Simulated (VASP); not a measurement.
# Al16BHN15 (a cell with a defect) in VASP: further runs

The runs below take Al16BHN15 (a cell with a defect) through single point, with PBE.

Everything below comes from runs of VASP 6.6.1. Logs are shortened: lines on timing, memory, paths and dates and some standing lists are left out, and cuts for length are marked.

## (1) The cell of the first run

The cell holds a defect, 33 atoms: a = 6.260 Å, b = 6.260 Å, c = 10.035 Å, α = 90.00°, β = 90.00°, γ = 120.00°.

## (2) Single point, PBE, collinear spin

Contents of INCAR:

```
SYSTEM = Al16BHN15
PREC = Accurate ; ENCUT = 520
EDIFF = 1E-6 ; ISMEAR = -1
SIGMA = 0.01 ; LREAL = Auto
LASPH = .TRUE. ; NELM = 200
ALGO = Normal ; ISIF = 2
LWAVE = .FALSE. ; LCHARG = .TRUE.
ISPIN = 2 ; MAGMOM = 0 0 0 0 0 0 0 0 0 0.01 0 0 0 0.03 0 0 0 0 0 0 0.09 0 0 0 0.13 0.01 0 0 0.01 0 0.01 0.09 0
LORBIT = 11 ; NUPDOWN = 1.0
GGA = PE ; LELF = .TRUE.
LVHAR = .TRUE. ; NBANDS = 90
GGA_COMPAT = .FALSE.
```

Contents of KPOINTS:

```
regular mesh
0
G
  1 1 1
  0 0 0
```

Contents of POSCAR:

```
Al16BHN15
1.0
    6.2595139128      0.0000000578      0.0000000000
   -3.1297570064      5.4208980350      0.0000000000
    0.0000000000      0.0000000000     10.0348065929
Al N B H
16 15 1 1
Direct
    0.3353190549      0.1670668522      0.2503319282
    0.1627574538      0.3320135031      0.5007147171
    0.3251588144      0.1627983931      0.7549338282
    0.1660615079      0.3344317419      1.0042378180
    0.3369453122      0.6706924759      0.2501417258
    0.1664883952      0.8339156714      0.5032777985
    0.3277765937      0.6625256214      0.7529525018
    0.1683835016      0.8348622450      0.9966228566
    0.8315317746      0.1697011176      0.2507166187
    0.6476580147      0.3122475613      0.5159123231
    0.8342002216      0.1664467738      0.7560813648
    0.6650345607      0.3331217875      0.9978505411
    0.8436047066      0.6787838959      0.2319197997
    0.6563360367      0.8450746688      0.5105845399
    0.8291477259      0.6633402084      0.7483862944
    0.6648615191      0.8356471683      0.9977608498
    0.3241453946      0.1618159862      0.4411006312
    0.1687243075      0.3341885538      0.1936567528
    0.3290111340      0.1693807314      0.9418192901
    0.1642995594      0.3301186699      0.6906400378
    0.3313269999      0.6686688936      0.4414695739
    0.1792768827      0.8386401405      0.1835670977
    0.3299318262      0.6653099184      0.9403021397
    0.1664913168      0.8309619444      0.6937144585
    0.8262913729      0.1702224432      0.4424333042
    0.6687912524      0.3336319928      0.1854920439
    0.8348801222      0.1705614921      0.9423330482
    0.6590183020      0.3213902590      0.7013908657
    0.6677075576      0.8391764648      0.1854693582
    0.8314055756      0.6693594440      0.9398625324
    0.6631603276      0.8336096158      0.6969661738
    0.8193646113      0.6563304042      0.4360910166
    0.6297725579      0.5156575310      0.3818653362
```

Potentials or basis: VASP PAW PBE potentials, release 64 (Al, N, B, H).

Launch:

```bash
> cat potpaw_PBE.64/Al/POTCAR potpaw_PBE.64/N/POTCAR potpaw_PBE.64/B/POTCAR potpaw_PBE.64/H/POTCAR > POTCAR
> mpirun -np 1 vasp_gam > vasp.out
```

OUTCAR:

```text
SYSTEM = Al16BHN15
   PREC = Accurate
   ENCUT = 520
   EDIFF = 1E-6
   ISMEAR = -1
   LREAL = Auto
   LASPH = .TRUE.
   NELM = 200
   ISIF = 2
   ISPIN = 2
   LORBIT = 11
   NUPDOWN = 1.0
   GGA = PE

 ion  position               nearest neighbor table
   1  0.335  0.167  0.250-  18 1.90  22 1.90  17 1.92  26 1.92   4 3.07  13 3.07   9 3.10  12 3.10
                             2 3.11   5 3.11   6 3.12   8 3.12   5 3.15  10 3.16   9 3.16  13 3.20
   2  0.163  0.332  0.501-  17 1.89  20 1.91  25 1.92  21 1.92   9 3.09   7 3.10  10 3.10   1 3.11
                            14 3.11   5 3.11  11 3.12   3 3.12   6 3.13   6 3.13  14 3.15  10 3.17
   3  0.325  0.163  0.755-  19 1.88  28 1.89  20 1.89  24 1.90  10 2.97   8 3.01  12 3.06   4 3.08
                            11 3.08   6 3.09  15 3.12   7 3.12   2 3.12   7 3.14  15 3.14  11 3.18
   4  0.166  0.334  0.004-  19 1.89  27 1.90  18 1.90  23 1.90   9 3.07   5 3.07   1 3.07  11 3.07
                             3 3.08   7 3.09   8 3.13  12 3.13  16 3.13  16 3.13  12 3.13   8 3.14
   5  0.337  0.671  0.250-  22 1.89  29 1.91  18 1.91  21 1.92   4 3.07  16 3.09   9 3.11   1 3.11
                             2 3.11   6 3.12   8 3.12  13 3.12  14 3.14   1 3.15   9 3.15  13 3.15
   6  0.166  0.834  0.503-  17 1.88  21 1.89  24 1.91  32 2.00  10 3.01  14 3.03  15 3.06   7 3.09
                             3 3.09   1 3.12   5 3.12   2 3.13   2 3.13  14 3.23  13 3.24  10 3.26
   7  0.328  0.663  0.753-  23 1.88  24 1.88  31 1.90  20 1.91  14 3.02   8 3.04  16 3.06   4 3.09
                             6 3.09  11 3.10   2 3.10   3 3.12  15 3.12  15 3.14   3 3.14  11 3.16
   8  0.168  0.835  0.997-  22 1.88  23 1.88  19 1.90  30 1.91  13 2.95   3 3.01   7 3.04  15 3.10
                            16 3.11  12 3.11   1 3.12   5 3.12   4 3.13   4 3.14  12 3.15  16 3.15
   9  0.832  0.170  0.251-  26 1.89  29 1.91  18 1.92  25 1.92   4 3.07   2 3.09   1 3.10  12 3.10
                             5 3.11  13 3.12  16 3.12  14 3.15   5 3.15  13 3.16   1 3.16  10 3.20
  10  0.648  0.312  0.516-  28 1.86  25 1.89  33 1.89  17 1.91  32 2.03  14 2.95   3 2.97   6 3.01
                            15 3.01  11 3.01   2 3.10   1 3.16   2 3.17   9 3.20   6 3.26  14 3.31
  11  0.834  0.166  0.756-  27 1.87  28 1.87  31 1.90  20 1.91  10 3.01  16 3.02  14 3.02  12 3.03
                             4 3.07   3 3.08   7 3.10   2 3.12  15 3.13  15 3.13   7 3.16   3 3.18
  12  0.665  0.333  0.998-  26 1.88  27 1.89  19 1.91  30 1.91  13 3.00  11 3.03   3 3.06  15 3.08
                             1 3.10   9 3.10  16 3.11   8 3.11   4 3.13   4 3.13   8 3.15  16 3.15
  13  0.844  0.679  0.232-  29 1.88  22 1.88  26 1.93  33 1.93  32 2.05   8 2.95  16 2.97  12 3.00
                             1 3.07   9 3.12   5 3.12   5 3.15   9 3.16   1 3.20   6 3.24
  14  0.656  0.845  0.511-  31 1.87  25 1.89  21 1.90  32 2.05  10 2.95   7 3.02  11 3.02   6 3.03
                            15 3.06   2 3.11   5 3.14   9 3.15   2 3.15   6 3.23  10 3.31
  15  0.829  0.663  0.748-  31 1.89  24 1.91  28 1.91  30 1.92  10 3.01  14 3.06   6 3.06  12 3.08
                             8 3.10  16 3.10   3 3.12   7 3.12  11 3.13  11 3.13   7 3.14   3 3.14
  16  0.665  0.836  0.998-  29 1.88  30 1.90  27 1.90  23 1.91  13 2.97  11 3.02   7 3.06   5 3.09
                            15 3.10   8 3.11  12 3.11   9 3.12   4 3.13   4 3.13  12 3.15   8 3.15
  17  0.324  0.162  0.441-   6 1.88   2 1.89  10 1.91   1 1.92
  18  0.169  0.334  0.194-   1 1.90   4 1.90   5 1.91   9 1.92
  19  0.329  0.169  0.942-   3 1.88   4 1.89   8 1.90  12 1.91
  20  0.164  0.330  0.691-   3 1.89   2 1.91  11 1.91   7 1.91
  21  0.331  0.669  0.441-   6 1.89  14 1.90   2 1.92   5 1.92
  22  0.179  0.839  0.184-   8 1.88  13 1.88   5 1.89   1 1.90
  23  0.330  0.665  0.940-   7 1.88   8 1.88   4 1.90  16 1.91
  24  0.166  0.831  0.694-   7 1.88   3 1.90  15 1.91   6 1.91
  25  0.826  0.170  0.442-  14 1.89  10 1.89   2 1.92   9 1.92
  26  0.669  0.334  0.185-  12 1.88   9 1.89   1 1.92  13 1.93
  27  0.835  0.171  0.942-  11 1.87  12 1.89  16 1.90   4 1.90
  28  0.659  0.321  0.701-  10 1.86  11 1.87   3 1.89  15 1.91
  29  0.668  0.839  0.185-  13 1.88  16 1.88   5 1.91   9 1.91
  30  0.831  0.669  0.940-  16 1.90  12 1.91   8 1.91  15 1.92
  31  0.663  0.834  0.697-  14 1.87  15 1.89  11 1.90   7 1.90
  32  0.819  0.656  0.436-  33 1.20   6 2.00  10 2.03  14 2.05  13 2.05
  33  0.630  0.516  0.382-  32 1.20  10 1.89  13 1.93

  LATTYP: Found a hexagonal cell.
 ALAT       =     6.2595139128
 C/A-ratio  =     1.6031287306

  Lattice vectors:

 A1 = (   6.2595139128,   0.0000000578,   0.0000000000)
 A2 = (  -3.1297570064,   5.4208980350,   0.0000000000)
 A3 = (   0.0000000000,   0.0000000000,  10.0348065929)

Analysis of symmetry for initial positions (statically):
=====================================================================
 Subroutine PRICEL returns:
 Original cell was already a primitive cell.

 Routine SETGRP: Setting up the symmetry group for a
 hexagonal supercell.

 Subroutine GETGRP returns: Found  1 space group operations
 (whereof  1 operations were pure point group operations)
 out of a pool of 24 trial point group operations.

The static configuration has the point symmetry C_1 .

Analysis of symmetry for dynamics (positions and initial velocities):
=====================================================================
 Subroutine PRICEL returns:
 Original cell was already a primitive cell.
[... 166 lines left out ...]
   ISIF   =      2    stress and relaxation
   ISYM   =      2    0-nonsym 1-usesym 2-fastsym
   POTIM  = 0.5000    time-step for ionic-motion
   TEBEG  =    0.0;   TEEND  =   0.0 temperature during run
   PSTRESS=    0.0 pullay stress
   NELECT =     127.0000    total number of electrons
   NUPDOWN=       1.0000    fix difference up-down
   EMIN   =  10.00;   EMAX   =-10.00  energy-range for DOS
   EFERMI =   0.00;   METHOD = LEGACY
   ISMEAR =    -1;   SIGMA  =   0.01  broadening in eV -4-tet -1-fermi 0-gaus
   EFERMI_NEDOS =   21; number of points for ismear=-14 and -15
   IALGO  =     38    algorithm
   IMIX   =      4    mixing-type and parameters
     AMIX     =   0.40;   BMIX     =  1.00
     AMIX_MAG =   1.60;   BMIX_MAG =  1.00
  volume/ion in A,a.u.               =      10.32        69.63
  Fermi-wavevector in a.u.,A,eV,Ry     =   1.178426  2.226903 18.894257  1.388689
  Thomas-Fermi vector in A             =   2.314755
   LORBIT       =     11    0 simple, 1 ext, 2 COOP (PROOUT), +10 PAW based schemes
   GGA     = PE    functional components
   LHFCALC =     F    Hartree Fock is set to
   AEXX    =    0.0000 exact exchange contribution
   IVDW    =     0    specifies the selected vdW correction
   LEPSILON=     F    determine dielectric tensor
   LRPA    =     F    only Hartree local field effects (RPA)
 spin polarized calculation
  energy-cutoff  :      520.00
  volume of cell :      340.50
 maximum number of plane-waves:      4582
 NGX is ok and might be reduce to    48

 number of electron     126.9999995 magnetization       0.9999833

 Free energy of the ion-electron system (eV)
  ---------------------------------------------------
  ext. energy  EPLUGINS =         0.00000000
  ---------------------------------------------------
  free energy    TOTEN  =      -224.25050604 eV

  energy without entropy =     -224.25050604  energy(sigma->0) =     -224.25050604

 E-fermi :   7.5730     XC(G=0): -10.8199

 val. band max:        7.3252015994   @ k =   0.0000   0.0000   0.0000
 cond. band min:       8.4695867530   @ k =   0.0000   0.0000   0.0000
 fundamental gap:      1.1443851537
 Fermi energy:         7.5729653681

 spin component 1

 k-point     1 :       0.0000    0.0000    0.0000
  band No.  band energies     occupation
      1      -8.9450      1.00000
      2      -8.0866      1.00000
      3      -8.0452      1.00000
      4      -7.1385      1.00000
      5      -7.0618      1.00000
      6      -6.9404      1.00000
[... 67 lines left out ...]
     74      11.7287      0.00000
     75      11.8110      0.00000
 Fermi energy:         7.5729653681

 spin component 2

 k-point     1 :       0.0000    0.0000    0.0000
  band No.  band energies     occupation
      1      -8.9236      1.00000
      2      -8.0817      1.00000
      3      -7.9817      1.00000
      4      -7.0803      1.00000
      5      -7.0377      1.00000
      6      -6.9282      1.00000
[... 67 lines left out ...]
     74      11.7481      0.00000
     75      11.8291      0.00000
 [bands above 75 left out]

------------------------ aborting loop because EDIFF is reached ----------------------------------------

  FORCE on cell =-STRESS in cart. coord.  units (eV):
  Direction    XX          YY          ZZ          XY          YZ          ZX
  --------------------------------------------------------------------------------------
  -------------------------------------------------------------------------------------
  Total       18.1043585     19.6922865     -0.0655266      0.2892198     -2.0433266     -2.6683327
  in kB       85.1869105     92.6586293     -0.3083239      1.3608734     -9.6145179    -12.5553757
  external PRESSURE =      59.1790720 kB  Pullay stress =       0.0000000 kB

 VOLUME and BASIS-vectors are now :
 -----------------------------------------------------------------------------
  energy-cutoff  :      520.00
  volume of cell :      340.50
      direct lattice vectors                 reciprocal lattice vectors
     6.259513913  0.000000058  0.000000000     0.159756813  0.092235641  0.000000000
    -3.129757006  5.420898035  0.000000000    -0.000000002  0.184471279  0.000000000
     0.000000000  0.000000000 10.034806593     0.000000000  0.000000000  0.099653141

 POSITION                                       TOTAL-FORCE (eV/Angst)
 -----------------------------------------------------------------------------------
      1.57606      0.90565      2.51203         0.214909     -0.067926     -0.653856
     -0.02034      1.79981      5.02458        -0.052804      0.064247     -0.327447
      1.52582      0.88251      7.57561         0.207287     -0.071036     -0.390078
     -0.00723      1.81292      0.04253        -0.128811      0.031728     -0.522001
      0.01001      3.63576      2.51012         0.037179     -0.010398     -0.549569
     -1.56782      4.52057      5.05030         0.157827      0.296921     -0.464316
[... 25 lines left out ...]
      3.07467      3.55790      4.37609        -0.598863     -0.607369     -0.613784
      2.32819      2.79533      3.83194         0.421187      0.629060      0.199467
 -----------------------------------------------------------------------------------
    total drift:                               -0.010312      0.000580      0.004604

  FREE ENERGIE OF THE ION-ELECTRON SYSTEM (eV)
  ---------------------------------------------------
  free  energy   TOTEN  =      -224.2505060366 eV

  energy  without entropy=     -224.2505060366  energy(sigma->0) =     -224.25050604

 total charge

# of ion       s       p       d       tot
------------------------------------------
    1        0.340   0.434   0.000   0.774
    2        0.337   0.434   0.000   0.770
    3        0.345   0.451   0.000   0.795
    4        0.343   0.442   0.000   0.785
    5        0.340   0.434   0.000   0.774
    6        0.356   0.452   0.000   0.808
[... 25 lines left out ...]
   32        0.711   1.474   0.000   2.184
   33        0.619   0.041   0.000   0.659
--------------------------------------------------
tot         24.819  48.894   0.000  73.714

 magnetization (x)

# of ion       s       p       d       tot
------------------------------------------
    1        0.000   0.000   0.000   0.000
    2       -0.001  -0.001   0.000  -0.001
    3        0.000   0.000   0.000   0.000
    4       -0.000   0.000   0.000   0.000
    5       -0.000  -0.000   0.000  -0.000
    6       -0.003  -0.000   0.000  -0.003
[... 25 lines left out ...]
   32        0.018   0.307   0.000   0.325
   33       -0.008   0.004   0.000  -0.004
--------------------------------------------------
tot          0.019   0.587   0.000   0.607
```

Run time: 2.4 min. Hardware: 1 thread of Intel Xeon 8481C, shared host; peak memory 0.58 GiB.

Results:

```
Free energy                                           : -224.2505 eV
Pressure                                              : 5.9 GPa
Largest force                                         : 1.176 eV/Å
Net moment                                            : 1.00 μB per cell
Site moments                                          : Al +0.00, -0.00, +0.02, +0.05 (each value once); N +0.00, -0.00, +0.08, +0.12, +0.01 (each value once); B +0.33; H -0.00 μB
Valence electrons inside the program's atomic spheres : Al 0.77, 0.80, 0.79, 0.81, 0.83, 0.82 (each value once); N 3.88, 3.87, 3.89, 3.86, 3.90 (each value once); B 2.18; H 0.66
```

Forces in eV/Å, atoms in the order of the input:
```
Al   0.215 -0.068 -0.654
Al  -0.053  0.064 -0.327
Al   0.207 -0.071 -0.390
Al  -0.129  0.032 -0.522
Al   0.037 -0.010 -0.550
Al   0.158  0.297 -0.464
Al   0.189  0.054 -0.390
Al  -0.040  0.141 -0.333
Al   0.043  0.000 -0.641
Al  -0.311 -0.260 -0.367
Al   0.018 -0.183 -0.371
Al  -0.113 -0.025 -0.357
Al   0.299 -0.303 -0.371
Al  -0.339 -0.068 -0.151
Al   0.070 -0.026 -0.346
Al  -0.169  0.120 -0.438
N    0.372 -0.404  1.040
N   -0.198  0.058  0.733
N    0.096 -0.109  0.393
N   -0.188  0.130  0.231
N    0.269  0.171  0.525
N   -0.164  0.148  0.311
N    0.177 -0.133  0.414
N   -0.288  0.047  0.341
N    0.369  0.058  0.528
N   -0.186  0.111  0.291
N    0.254 -0.068  0.437
N   -0.190  0.107  0.475
N   -0.151  0.100  0.422
N    0.196 -0.113  0.420
N   -0.273  0.181  0.525
B   -0.599 -0.607 -0.614
H    0.421  0.629  0.199
```

Stress tensor (GPa, compression positive):
```
 8.52  0.14 -1.26
 0.14  9.27 -0.96
-1.26 -0.96 -0.03
```

Caveat: the k points lie up to 1.16 Å⁻¹ apart, too coarse for converged energies, forces and pressures; the total moment is fixed, so each spin has its own Fermi level and the state may be an excited one.

## (3) Single point, PBE, collinear spin

Contents of INCAR:

```
  PREC = Accurate
  ENCUT = 520
  EDIFF = 1E-6
  ISMEAR = -1
  SIGMA = 0.01
  LREAL = Auto
  LASPH = True
  NELM = 200
  ALGO = Normal
  ISIF = 2
  LWAVE = False
  LCHARG = True
  ISPIN = 2
  MAGMOM = 0 0 0 0 0 0 0 0 0 0.02 0 0 0.02 0.03 0 0 0.04 0.01 0.02 0.01 0.1 0.05 0.02 0.01 0.13 0.04 0.02 0.03 0.05 0 0.03 0.19 -0.01
  LORBIT = 11
  NUPDOWN = 2.0
  GGA = PE
  LELF = True
  LVHAR = True
  NBANDS = 90
  NELECT = 126.0
  GGA_COMPAT = False
```

Contents of KPOINTS:

```
Automatic mesh
0
Gamma
  1 1 1
```

Contents of POSCAR:

```
Al16BHN15
1.0
    6.2595139128      0.0000000578      0.0000000000
   -3.1297570064      5.4208980350      0.0000000000
    0.0000000000      0.0000000000     10.0348065929
Al N B H
16 15 1 1
Direct
    0.3329639006      0.1665438385      0.2491640584
    0.1657305771      0.3352651573      0.5014085799
    0.3303435077      0.1690548447      0.7533131624
    0.1683797234      0.3364855118      1.0025213615
    0.3362746238      0.6689648894      0.2500603042
    0.1752053308      0.8389177644      0.5055804935
    0.3321247784      0.6654403766      0.7524594312
    0.1732824393      0.8382921010      0.9952399629
    0.8353898832      0.1700090261      0.2489177708
    0.6459246171      0.2999883764      0.5109632605
    0.8390975250      0.1711123860      0.7541462554
    0.6649866573      0.3315590223      0.9968087280
    0.8403291615      0.6710793227      0.2171447748
    0.6576736880      0.8523813350      0.5092656440
    0.8355276101      0.6697348062      0.7513849736
    0.6660360381      0.8377376323      0.9967114335
    0.3251777002      0.1637016911      0.4398962813
    0.1698613736      0.3348331771      0.1921762932
    0.3321032226      0.1717606804      0.9402997726
    0.1682637210      0.3342023601      0.6898934770
    0.3339448223      0.6711037829      0.4412165969
    0.1788343094      0.8376208521      0.1848018415
    0.3332328017      0.6680972277      0.9398890828
    0.1710902316      0.8354045026      0.6936542368
    0.8323873095      0.1736051582      0.4398970559
    0.6660536178      0.3290158496      0.1865168551
    0.8356101525      0.1717860754      0.9409608399
    0.6668989130      0.3321769052      0.6948925223
    0.6688679058      0.8377898399      0.1873166184
    0.8336806410      0.6704119983      0.9425635716
    0.6683937168      0.8358083967      0.6944402830
    0.8266532637      0.6648842116      0.4315907632
    0.6133064028      0.5115443697      0.4056630321
```

Potentials or basis: VASP PAW PBE potentials, release 64 (Al, N, B, H).

Launch:

```bash
> cat potpaw_PBE.64/Al/POTCAR potpaw_PBE.64/N/POTCAR potpaw_PBE.64/B/POTCAR potpaw_PBE.64/H/POTCAR > POTCAR
> mpirun -np 1 vasp_gam > vasp.out
```

It took 2.6 min on 1 thread of Intel Xeon 8481C, shared host; peak memory 0.58 GiB.

Results (log left out):

```
Free energy                                           : -231.4945 eV
Largest force                                         : 1.659 eV/Å
Net moment                                            : 2.00 μB per cell
Site moments                                          : Al -0.00, +0.00, -0.01, +0.03, +0.04 (each value once); N +0.03, +0.01, +0.02, +0.08, +0.04, +0.11, +0.05, -0.00 (each value once); B +0.60; H -0.01 μB
Valence electrons inside the program's atomic spheres : Al 0.77, 0.78, 0.81, 0.82, 0.79, 0.76 (each value once); N 3.88, 3.87, 3.89, 3.86 (each value once); B 2.04; H 0.65
```

Forces on the atoms (eV/Å):
```
Al   0.231 -0.062 -0.608
Al  -0.129  0.082 -0.338
Al   0.264 -0.098 -0.470
Al  -0.130  0.063 -0.512
Al   0.148  0.025 -0.551
Al  -0.030  0.066 -0.128
Al   0.139  0.067 -0.462
Al  -0.114  0.056 -0.358
Al   0.023 -0.100 -0.587
Al  -0.034  0.044 -0.131
Al  -0.049 -0.125 -0.458
Al  -0.101  0.065 -0.373
Al  -0.007 -0.256 -0.407
Al  -0.207 -0.001 -0.208
Al   0.110 -0.100 -0.525
Al  -0.122  0.093 -0.372
N    0.464 -0.422  0.841
N   -0.218  0.078  0.677
N    0.219 -0.162  0.474
N   -0.190  0.097  0.386
N    0.269  0.188  0.485
N   -0.411 -0.021  0.253
N    0.189 -0.027  0.462
N   -0.209  0.106  0.558
N    0.335 -0.055  0.484
N   -0.104  0.329  0.183
N    0.140 -0.145  0.479
N   -0.194  0.043  0.553
N   -0.030  0.041  0.224
N    0.205 -0.105  0.577
N   -0.199  0.171  0.561
B   -1.056 -1.250 -0.096
H    0.799  1.318 -0.615
```

Caveat: the k points lie up to 1.16 Å⁻¹ apart, too coarse for converged energies, forces and pressures; the cell carries a net charge on a neutralising background, which shifts energy and pressure; the cell is charged against a uniform background, so pressure and absolute levels hang on convention; the moment is held away from its start; the total moment is fixed, so each spin has its own Fermi level and the state may be an excited one.
